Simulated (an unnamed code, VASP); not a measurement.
# Two plane-wave programs on MgSe

```xyz
2
Lattice="0.0000 2.9689 2.9689 2.9689 0.0000 2.9689 2.9689 2.9689 0.0000" Properties=species:S:1:pos:R:3 pbc="T T T"
Mg    0.0000    0.0000    0.0000
Se    1.4845    1.4845    1.4845
```

Alike in both runs: task single point; functional PBEsol; k mesh 8 × 8 × 8; occupations gaussian, width 0.05 eV; no spin polarisation.

|  | VASP | unnamed code |
| --- | --- | --- |
| version | VASP 6.6.1 | unnamed code |
| potentials or method | VASP PAW PBE potentials, release 64 (Mg, Se), cutoff 600 eV | scalar-relativistic, plane waves, PAW |
| valence electrons in the cell | 8 | 26 |

|  | VASP | unnamed code | unnamed code less VASP |
| --- | --- | --- | --- |
| gap on the k mesh at the Fermi level (eV) | 2.52 | 2.52 | -0.003 |
| least direct gap on the mesh (eV) | 2.52 | 2.52 | -0.003 |
| pressure (GPa) | 0.0 | 0.0 | 0.00 |

VASP's potentials were made for PBE, not for PBEsol. The functional is the same, so the differences come from potentials, cutoffs and numerics. VASP's potentials hold 8 valence electrons a cell and the unnamed code's 26, so a difference there can come from the potentials and not from the codes.
